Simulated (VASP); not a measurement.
## TeO: single point with PBE

Crystal: TeO.

```
CELL_PARAMETERS angstrom
2.94548 -2.15240 0.00000
2.94548 2.15240 0.00000
-1.06913 0.00000 6.36157
ATOMIC_POSITIONS crystal
Te 0.00000 0.50000 0.00000
Te 0.50000 0.00000 0.50000
O 0.58160 0.41840 0.25000
O 0.41840 0.58160 0.75000
```

| Property | Result |
| --- | --- |
| Program | VASP 6.6.1 |
| Task | single point |
| Functional | PBE |
| Potentials or basis | VASP PAW PBE potentials, release 64 (Te, O) |
| Cutoff | 600 eV |
| k mesh | 6 × 6 × 4 |
| Occupations | gaussian, width 0.1 eV |
| Spin | no spin polarisation |

```
Pressure               : -10.0 GPa
Largest force          : 0.991 eV/Å
Band gap on the k mesh : zero (bands 12 and 13 overlap by 1.24 eV)
```

Forces in eV/Å, atoms in the order of the input:
```
Te   0.000  0.000  0.000
Te   0.000  0.000  0.000
O    0.000  0.991  0.000
O    0.000 -0.991  0.000
```

Stress tensor (GPa, compression positive):
```
-10.81   0.00   2.61
  0.00  -5.83   0.00
  2.61   0.00 -13.37
```

Levels at points of the mesh, in eV from the Fermi level:
```csv
k point,band 9,band 10,band 11,band 12,band 13,band 14,band 15,band 16
"(0.00, 0.00, 0.00)",-2.93,-2.08,-1.98,0.67,1.02,2.04,2.42,2.89
"(0.50, 0.00, 0.00)",-3.52,-3.02,-0.83,0.15,0.57,1.70,2.28,2.47
"(0.50, 0.50, 0.00)",-3.14,-2.83,-1.92,-1.37,-0.38,2.53,2.64,3.37
"(0.00, 0.00, 0.50)",-3.12,-3.12,0.13,0.13,1.06,1.06,2.48,2.48
"(0.50, 0.00, 0.50)",-2.74,-2.21,-2.10,-0.90,0.98,1.93,2.48,2.87
"(0.50, 0.50, 0.50)",-2.67,-2.67,-1.86,-1.86,1.75,1.75,2.51,2.51
```

Wall time 2.7 min on 1 thread of Intel Xeon 8259CL, with other jobs on the host, peak memory 0.26 GiB.

Caveat: the stress differs along the axes, from -13 to -6 GPa; spin-orbit coupling is left out, which moves the levels of the heavy elements.
